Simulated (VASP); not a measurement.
Wanted: the native input for a VASP 6.6.1 run.

```yaml
Task: single point
Functional: PBE
Potentials_or_basis: VASP PAW PBE potentials, release 64 (Ru_pv)
Cutoff: 520 eV
k_mesh: 18 × 18 × 10
Occupations: gaussian, width 0.15 eV
Spin: no spin polarisation
Dipole_correction: no
Further_INCAR_settings: ALGO = Fast; EDIFF = 1e-06; NBANDS = 21
```

The structure of Ru lies in POSCAR:

```
Ru
1.0
    2.8467000000      0.0000000000      0.0000000000
   -1.4233500000      2.4653145169      0.0000000000
    0.0000000000      0.0000000000      4.2966597850
Ru
2
Direct
    0.3333333333      0.6666666667      0.2500000000
    0.6666666667      0.3333333333      0.7500000000
```

One way to write it, as run:

INCAR

```
SYSTEM = Ru
PREC = Accurate ; ENCUT = 520
EDIFF = 1E-6 ; ISMEAR = 0
SIGMA = 0.15 ; LREAL = .FALSE.
LASPH = .TRUE. ; NELM = 60
ALGO = Fast ; ISIF = 2
LWAVE = .FALSE. ; LCHARG = .FALSE.
GGA = PE ; NBANDS = 21
```

KPOINTS

```
regular mesh
0
G
  18 18 10
  0 0 0
```

Potentials or basis: VASP PAW PBE potentials, release 64 (Ru_pv).

The run is started by

```console
$ cat potpaw_PBE.64/Ru_pv/POTCAR > POTCAR
$ mpirun -np 1 vasp_std > vasp.out
```

It gave:

The pressure is -21.8 GPa. The band gap on the k mesh is zero (bands 14 and 15 overlap by 2.70 eV).

Caveat: the stress differs along the axes, from -26 to -13 GPa.

Wall time 57 s on 1 thread of Intel(R) Xeon(R) Platinum 8488C (Sapphire Rapids), with other jobs on the host, peak memory 0.23 GiB.
